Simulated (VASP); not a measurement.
# WS2 (P6_3/mmc) in VASP: single point with LDA

Aim: the single point of WS2 with LDA.

Everything below comes from runs of VASP 6.6.1. Logs are shortened: lines on timing, memory, paths and dates and some standing lists are left out, and cuts for length are marked.

## 1. The cell of the first run

Symmetry: P6_3/mmc, No. 194, hexagonal system. The conventional cell has a = 3.182 Å, b = 3.182 Å, c = 13.071 Å, α = 90.00°, β = 90.00°, γ = 120.00°. W (site symmetry -6m2) has 6 S at 2.40 Å and 6 W at 3.18 Å within 3.2 Å. S (site symmetry 3m) has 3 W at 2.40 Å and 7 S at 3.09 to 3.18 Å within 3.2 Å.

## 2. Single point, LDA (strained cell)

Contents of INCAR:

```
  ALGO = Normal
  EDIFF = 1E-6
  ENCUT = 500
  GGA = CA
  GGA_COMPAT = F
  ISIF = 2
  ISMEAR = 0
  LASPH = T
  LCHARG = F
  LREAL = F
  LWAVE = F
  NBANDS = 35
  NELM = 120
  PREC = Accurate
  SIGMA = 0.02
```

Contents of KPOINTS:

```
k-points
0
Gamma
  12 12 2
```

Contents of POSCAR:

```
WS2
1.0
    3.1819418679      0.0000000029      0.0000000000
   -1.5909709365      2.7556424895      0.0000000000
    0.0000000000      0.0000000000     13.0710670795
W S
2 4
Direct
    0.3333333333      0.6666666667      0.2500000000
    0.6666666667      0.3333333333      0.7500000000
    0.3333333333      0.6666666667      0.6318570868
    0.6666666667      0.3333333333      0.1318570868
    0.3333333333      0.6666666667      0.8681429132
    0.6666666667      0.3333333333      0.3681429132
```

Potentials or basis: VASP PAW LDA potentials, release 64 (W_sv, S).

Started as:

```bash
cat potpaw_LDA.64/W_sv/POTCAR potpaw_LDA.64/S/POTCAR > POTCAR
mpirun -np 1 vasp_std > vasp.out
```

OUTCAR:

```text
EDIFF = 1E-6
   ENCUT = 500
   GGA = CA
   ISIF = 2
   ISMEAR = 0
   LASPH = T
   LREAL = F
   NELM = 120
   PREC = Accurate

 ion  position               nearest neighbor table
   1  0.333  0.667  0.250-   4 2.40   6 2.40   4 2.40   6 2.40   4 2.40   6 2.40
   2  0.667  0.333  0.750-   3 2.40   5 2.40   3 2.40   5 2.40   3 2.40   5 2.40
   3  0.333  0.667  0.632-   2 2.40   2 2.40   2 2.40
   4  0.667  0.333  0.132-   1 2.40   1 2.40   1 2.40
   5  0.333  0.667  0.868-   2 2.40   2 2.40   2 2.40
   6  0.667  0.333  0.368-   1 2.40   1 2.40   1 2.40

  LATTYP: Found a hexagonal cell.
 ALAT       =     3.1819418679
 C/A-ratio  =     4.1078899685

  Lattice vectors:

 A1 = (   3.1819418679,   0.0000000029,   0.0000000000)
 A2 = (  -1.5909709365,   2.7556424895,   0.0000000000)
 A3 = (   0.0000000000,   0.0000000000,  13.0710670795)

Analysis of symmetry for initial positions (statically):
=====================================================================
 Subroutine PRICEL returns:
 Original cell was already a primitive cell.

 Routine SETGRP: Setting up the symmetry group for a
 hexagonal supercell.

 Subroutine GETGRP returns: Found 24 space group operations
 (whereof 12 operations were pure point group operations)
 out of a pool of 24 trial point group operations.

The static configuration has the point symmetry D_3d.
 The point group associated with its full space group is D_6h.

Analysis of symmetry for dynamics (positions and initial velocities):
=====================================================================
 Subroutine PRICEL returns:
 Original cell was already a primitive cell.

 Routine SETGRP: Setting up the symmetry group for a
 hexagonal supercell.

 Subroutine GETGRP returns: Found 24 space group operations
 (whereof 12 operations were pure point group operations)
 out of a pool of 24 trial point group operations.

The dynamic configuration has the point symmetry D_3d.
 The point group associated with its full space group is D_6h.

 Subroutine INISYM returns: Found 24 space group operations
 (whereof 12 operations are pure point group operations),
 and found     1 'primitive' translations

----------------------------------------------------------------------------------------

                                     Primitive cell

  volume of cell :     114.6110

  direct lattice vectors                    reciprocal lattice vectors
     3.181941868  0.000000003  0.000000000     0.314273497  0.181445889  0.000000000
    -1.590970936  2.755642490  0.000000000    -0.000000000  0.362891777  0.000000000
     0.000000000  0.000000000 13.071067080     0.000000000  0.000000000  0.076504848

  length of vectors
     3.181941868  3.181941868 13.071067080     0.362891777  0.362891777  0.076504848

  position of ions in fractional coordinates (direct lattice)
     0.333333333  0.666666667  0.250000000
     0.666666667  0.333333333  0.750000000
     0.333333333  0.666666667  0.631857087
     0.666666667  0.333333333  0.131857087
     0.333333333  0.666666667  0.868142913
     0.666666667  0.333333333  0.368142913

  ion indices of the primitive-cell ions
   primitive index   ion index
                 1           1
                 2           2
                 3           3
                 4           4
                 5           5
                 6           6

----------------------------------------------------------------------------------------

 KPOINTS: k-points

Automatic generation of k-mesh.
 Grid dimensions read from file:
 generate k-points for:   12   12    2

 Generating k-lattice:

  Cartesian coordinates                     Fractional coordinates (reciprocal lattice)
     0.026189458  0.015120491  0.000000000     0.083333333 -0.000000000  0.000000000
    -0.000000000  0.030240981  0.000000000     0.000000000  0.083333333  0.000000000
     0.000000000  0.000000000  0.038252424     0.000000000  0.000000000  0.500000000

  Length of vectors
     0.030240981  0.030240981  0.038252424

  Shift w.r.t. Gamma in fractional coordinates (k-lattice)
     0.000000000  0.000000000  0.000000000

 Subroutine IBZKPT returns following result:
 ===========================================

 Found     38 irreducible k-points:

 Following reciprocal coordinates:
            Coordinates               Weight
  0.000000  0.000000  0.000000      1.000000
  0.083333  0.000000  0.000000      6.000000
  0.166667  0.000000  0.000000      6.000000
  0.250000  0.000000  0.000000      6.000000
  0.333333  0.000000  0.000000      6.000000
  0.416667  0.000000  0.000000      6.000000
[... 16 lines left out ...]
  0.250000  0.000000  0.500000      6.000000
  0.333333  0.000000  0.500000      6.000000
 [... further k-points ...]
   k-points           NKPTS =     38   k-points in BZ     NKDIM =     38   number of bands    NBANDS=     35
   number of dos      NEDOS =    301   number of ions     NIONS =      6
   total plane-waves  NPLWV =  55296
   dimension x,y,z NGX =    24 NGY =   24 NGZ =   96
   dimension x,y,z NGXF=    48 NGYF=   48 NGZF=  192
   ions per type =               2   4
   NGX,Y,Z   is equivalent  to a cutoff of  12.54, 12.54, 12.21 a.u.
   NGXF,Y,Z  is equivalent  to a cutoff of  25.08, 25.08, 24.42 a.u.
 SYSTEM =  unknown system
   PREC   = accura    normal or accurate (medium, high low for compatibility)
   ISTART =      0    job   : 0-new  1-cont  2-samecut
   ICHARG =      2    charge: 1-file 2-atom 10-const
   ISPIN  =      1    spin polarized calculation?
   LNONCOLLINEAR =      F non collinear calculations
   LSORBIT =      F    spin-orbit coupling
   LASPH  =      T    aspherical Exc in radial PAW
   ENCUT  =  500.0 eV  36.75 Ry    6.06 a.u.   5.80  5.80 23.83*2*pi/ulx,y,z
   NELM   =    120;   NELMIN=  2; NELMDL= -5     # of ELM steps
   EDIFF  = 0.1E-05   stopping-criterion for ELM
   LREAL  =      F    real-space projection
   EDIFFG = 0.1E-04   stopping-criterion for IOM
   NSW    =      0    number of steps for IOM
   IBRION =     -1    ionic relax: 0-MD 1-quasi-New 2-CG
   NFREE  =      0    steps in history (QN), initial steepest desc. (CG)
   ISIF   =      2    stress and relaxation
   ISYM   =      2    0-nonsym 1-usesym 2-fastsym
   POTIM  = 0.5000    time-step for ionic-motion
   TEBEG  =    0.0;   TEEND  =   0.0 temperature during run
   PSTRESS=    0.0 pullay stress
   NELECT =      52.0000    total number of electrons
   NUPDOWN=      -1.0000    fix difference up-down
   EMIN   =  10.00;   EMAX   =-10.00  energy-range for DOS
   EFERMI =   0.00;   METHOD = LEGACY
   ISMEAR =     0;   SIGMA  =   0.02  broadening in eV -4-tet -1-fermi 0-gaus
   EFERMI_NEDOS =   21; number of points for ismear=-14 and -15
   IALGO  =     38    algorithm
   IMIX   =      4    mixing-type and parameters
     AMIX     =   0.40;   BMIX     =  1.00
     AMIX_MAG =   1.60;   BMIX_MAG =  1.00
  volume/ion in A,a.u.               =      19.10       128.91
  Fermi-wavevector in a.u.,A,eV,Ry     =   1.257961  2.377202 21.530760  1.582466
  Thomas-Fermi vector in A             =   2.391594
   LORBIT       =      0    0 simple, 1 ext, 2 COOP (PROOUT), +10 PAW based schemes
   GGA     = CA    functional components
   LHFCALC =     F    Hartree Fock is set to
   AEXX    =    0.0000 exact exchange contribution
   IVDW    =     0    specifies the selected vdW correction
   LEPSILON=     F    determine dielectric tensor
   LRPA    =     F    only Hartree local field effects (RPA)
 non-spin polarized calculation
 Gauss-broadening in eV      SIGMA  =   0.02
  energy-cutoff  :      500.00
  volume of cell :      114.61
 maximum number of plane-waves:      2928
 NGX is ok and might be reduce to    24

 number of electron      52.0000005 magnetization

 Free energy of the ion-electron system (eV)
  ---------------------------------------------------
  ext. energy  EPLUGINS =         0.00000000
  ---------------------------------------------------
  free energy    TOTEN  =       -52.41257443 eV

  energy without entropy =      -52.41257443  energy(sigma->0) =      -52.41257443

 E-fermi :   6.5014     XC(G=0): -10.7418

 val. band max:        6.3195922372   @ k =   0.0000   0.0000   0.0000
 cond. band min:       7.4788950271   @ k =   0.3333   0.3333   0.0000
 fundamental gap:      1.1593027899
 Fermi energy:         6.5014459783

 k-point     1 :       0.0000    0.0000    0.0000
  band No.  band energies     occupation
      1     -67.7702      2.00000
      2     -67.7702      2.00000
      3     -32.2868      2.00000
      4     -32.2868      2.00000
      5     -32.1305      2.00000
      6     -32.1305      2.00000
[... 27 lines left out ...]
     34       8.9391      0.00000
     35      10.8884      0.00000

 k-point     2 :       0.0833    0.0000    0.0000
  band No.  band energies     occupation
      1     -67.7690      2.00000
      2     -67.7690      2.00000
      3     -32.2825      2.00000
      4     -32.2825      2.00000
      5     -32.1542      2.00000
      6     -32.1542      2.00000
[... 27 lines left out ...]
     34       8.8860      0.00000
     35      11.4295      0.00000

 k-point     3 :       0.1667    0.0000    0.0000
  band No.  band energies     occupation
      1     -67.7658      2.00000
      2     -67.7658      2.00000
      3     -32.2708      2.00000
      4     -32.2708      2.00000
      5     -32.2185      2.00000
      6     -32.2185      2.00000
[... 27 lines left out ...]
     34       9.4154      0.00000
     35      12.4645      0.00000
[... 723 lines left out ...]
 k-point    23 :       0.2500    0.0000    0.5000
  band No.  band energies     occupation
      1     -67.7614      2.00000
      2     -67.7614      2.00000
      3     -32.3052      2.00000
      4     -32.3052      2.00000
      5     -32.2548      2.00000
      6     -32.2548      2.00000
[... 27 lines left out ...]
     34       9.9231      0.00000
     35      12.9789      0.00000

 k-point    24 :       0.3333    0.0000    0.5000
  band No.  band energies     occupation
      1     -67.7570      2.00000
      2     -67.7570      2.00000
      3     -32.3906      2.00000
      4     -32.3906      2.00000
      5     -32.2387      2.00000
      6     -32.2387      2.00000
[... 27 lines left out ...]
     34      10.3155      0.00000
     35      12.3584      0.00000

 [... further k-points ...]
[... 5 lines left out ...]
  --------------------------------------------------------------------------------------
  -------------------------------------------------------------------------------------
  Total       -3.4407012     -3.4407012     -0.8817508      0.0000000      0.0000000      0.0000000
  in kB      -48.0984839    -48.0984839    -12.3262306      0.0000000      0.0000000      0.0000000
  external PRESSURE =     -36.1743994 kB  Pullay stress =       0.0000000 kB

 VOLUME and BASIS-vectors are now :
 -----------------------------------------------------------------------------
  energy-cutoff  :      500.00
  volume of cell :      114.61
      direct lattice vectors                 reciprocal lattice vectors
     3.181941868  0.000000003  0.000000000     0.314273497  0.181445889  0.000000000
    -1.590970936  2.755642490  0.000000000    -0.000000000  0.362891777  0.000000000
     0.000000000  0.000000000 13.071067080     0.000000000  0.000000000  0.076504848

 POSITION                                       TOTAL-FORCE (eV/Angst)
 -----------------------------------------------------------------------------------
     -0.00000      1.83709      3.26777         0.000000     -0.000000     -0.000000
      1.59097      0.91855      9.80330        -0.000000      0.000000     -0.000000
     -0.00000      1.83709      8.25905        -0.000000      0.000000     -0.045197
      1.59097      0.91855      1.72351         0.000000     -0.000000     -0.045197
     -0.00000      1.83709     11.34755        -0.000000      0.000000      0.045197
      1.59097      0.91855      4.81202         0.000000      0.000000      0.045197
 -----------------------------------------------------------------------------------
    total drift:                               -0.000000      0.000000     -0.000000

  FREE ENERGIE OF THE ION-ELECTRON SYSTEM (eV)
  ---------------------------------------------------
  free  energy   TOTEN  =       -52.4125744341 eV

  energy  without entropy=      -52.4125744341  energy(sigma->0) =      -52.41257443
```

Run time: 2.5 min. Hardware: 1 thread of Intel Xeon 8481C, shared host; peak memory 0.26 GiB.

What came out:

* Free energy: -52.4126 eV
* Pressure: -3.6 GPa
* Largest force: 0.045 eV/Å
* Band gap on the k mesh: 1.16 eV (least direct gap 1.71 eV)

Forces in eV/Å, atoms in the order of the input:
```
W    0.000  0.000  0.000
W    0.000  0.000  0.000
S    0.000  0.000 -0.045
S    0.000  0.000 -0.045
S    0.000  0.000  0.045
S    0.000  0.000  0.045
```

Caveat: the cell differs from its parent crystal (strained cell); the cell stands under tension; spin-orbit coupling is left out, which moves the levels of the heavy elements.
